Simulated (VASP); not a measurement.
Here is a VASP 6.6.1 calculation.

The input INCAR:

```
SYSTEM = CaB15N15
ALGO = Normal
EDIFF = 1E-6
ENCUT = 520
GGA = PE
GGA_COMPAT = .False.
ISIF = 2
ISMEAR = -1
LASPH = .True.
LCHARG = .False.
LREAL = Auto
LWAVE = .False.
NBANDS = 86
NELECT = 128.0
NELM = 120
PREC = Accurate
SIGMA = 0.01
```

Contents of KPOINTS:

```
k-points
0
Gamma
  1 1 1
  0 0 0
```

POSCAR

```
CaB15N15
1.0
   -3.6241103844      3.6241103844     -3.6241103844
    3.6241103844      3.6241103844      3.6241103844
    3.6241103844     -3.6241103844     -3.6241103844
B Ca N
15 1 15
Direct
   -0.0003059210      0.0002011341     -0.0690284156
    0.0139156758      0.2615638159      0.7578387796
    0.0139195365      0.5065105305      0.5128808779
   -0.0003159237      0.6796476323      0.2515170984
    0.2610444624      0.0144335691      0.7578317217
    0.2610457677      0.5065087569      0.2657513414
    0.2437735079      0.7501162152      0.0014332161
    0.5059872133      0.0144365364      0.5128830738
    0.5059884274      0.2615599096      0.2657461481
    0.5001374953      0.5006501119      0.0070786921
    0.5001356215      0.7557706943      0.7519734472
    0.6791419041      0.0002166898      0.2515456350
    0.7496042394      0.2442965937      0.0014403027
    0.7552391304      0.5006430508      0.7519689775
    0.7495987768      0.7501151315      0.4956120900
    0.1251545866      0.1256804108      0.3770067626
    0.0014253520      0.2498984331      0.0091205170
    0.0093449545      0.5071947703      0.7585129126
    0.0014273796      0.7578111882      0.5012149328
    0.2493855249      0.0019426995      0.0091269018
    0.2564916868      0.2570130266      0.7822293263
    0.2564929661      0.5309001935      0.5083278270
    0.2493798573      0.7578070770      0.2532589180
    0.5066783431      0.0098708915      0.7585168979
    0.5303666600      0.2570075800      0.5083272605
    0.5066753697      0.5071942377      0.2611845621
    0.5040892576      0.7552635171      0.0065825096
    0.7572894251      0.0019437632      0.5012269184
    0.7572781010      0.2499070860      0.2532641447
    0.7547288401      0.5045770167      0.0065607767
    0.7547374227      0.7552497636      0.7559154597
```

Potentials or basis: VASP PAW PBE potentials, release 64 (B, Ca_sv, N).

Command:

```sh
$ cat potpaw_PBE.64/B/POTCAR potpaw_PBE.64/Ca_sv/POTCAR potpaw_PBE.64/N/POTCAR > POTCAR
$ mpirun -np 1 vasp_gam > vasp.out
```

(1) Estimate the largest force.

Results:

(1) 0.653 eV/Å.

Caveat: the k points lie up to 1.23 Å⁻¹ apart, too coarse for converged energies, forces and pressures; the cell carries a net charge on a neutralising background, which shifts energy and pressure.

Run time: the PBE single point behind this (31 atoms in its input) took 54 s (wall time) on one MPI rank of Intel Xeon 8481C. The host was shared with other jobs.
